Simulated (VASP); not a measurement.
A run of VASP 6.6.1 is set up as follows.

Contents of INCAR:

```
SYSTEM = Cd
PREC = Accurate
ENCUT = 520
EDIFF = 1E-6
ISMEAR = 0
SIGMA = 0.1
LREAL = .False.
LASPH = .True.
NELM = 100
ALGO = Fast
ISIF = 2
LWAVE = .False.
LCHARG = .False.
NBANDS = 19
```

The input KPOINTS:

```
regular mesh
0
Gamma
  18 18 8
  0 0 0
```

POSCAR

```
Cd
1.0
    2.8956231285      0.0000000000      0.0000000000
   -1.4478115643      2.5076831891      0.0000000000
    0.0000000000      0.0000000000      5.5406320938
Cd
2
Direct
    0.3333333333      0.6666666667      0.2500000000
    0.6666666667      0.3333333333      0.7500000000
```

Potentials or basis: VASP PAW LDA potentials, release 64 (Cd).

Run with:

```bash
$ cat potpaw_LDA.64/Cd/POTCAR > POTCAR
$ mpirun -np 1 vasp_std > vasp.out
```

(1) Predict the pressure.

(2) Estimate the band gap on the k mesh.

Answers

(1) 0.7 GPa.

(2) zero (bands 12 and 13 overlap by 4.86 eV).

The LDA single point behind this (2 atoms in its input) needed 55 s of wall time on one MPI rank of Intel Xeon 6975P-C (Granite Rapids). The host was shared, so the time is rough.
